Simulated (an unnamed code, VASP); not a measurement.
# One calculation of GeS, two programs

```
Ge S
1.0
    10.65632    0.00000    0.00000
     0.00000    3.67938    0.00000
     0.00000    0.00000    4.35809
Ge S
4 4
Direct
  0.12445 0.25000 0.13524
  0.37555 0.75000 0.63524
  0.62445 0.25000 0.36476
  0.87555 0.75000 0.86476
  0.84939 0.25000 0.49492
  0.65061 0.75000 0.99492
  0.34939 0.25000 0.00508
  0.15061 0.75000 0.50508
```

Alike in both runs: task relaxation of cell and atoms; functional PBE; k mesh 4 × 8 × 6; occupations gaussian, width 0.02 eV; no spin polarisation.

|  | VASP | unnamed code |
| --- | --- | --- |
| version | VASP 6.6.1 | unnamed code |
| potentials or method | VASP PAW PBE potentials, release 64 (Ge_d, S) | scalar-relativistic, plane waves, PAW |
| plane-wave cutoff (eV) | 500 | 420 |
| valence electrons in the cell | 80 | 80 |

```csv
,VASP,unnamed code,unnamed code less VASP
"gap on the k mesh at the Fermi level, each at its own relaxed structure (eV)",1.25,1.24,-0.012
relaxed volume (Å³/atom),21.89,22.02,+0.129
relaxed length of the cell vector where the two differ most in proportion (Å),10.746,10.783,+0.0373
```

Cost of the runs:

|  | VASP | unnamed code |
| --- | --- | --- |
| wall time | not given | 58 s |
| run on | 1 core | 4 threads |
| processor | Intel Xeon Platinum 8488C (Sapphire Rapids) | Arm Neoverse V2 |
| launch command | `mpirun -np 1 vasp_std > vasp.out` | `dft run input.yaml --threads 4 --pin off --max-ram 10240MiB --backend cpu --events-out ev --progress --plain --runs-dir out` |

Each run was timed once on a host shared with other jobs, which can slow it. The unnamed code's time covers its whole relaxation, of 8 steps. The unnamed code was a development build.
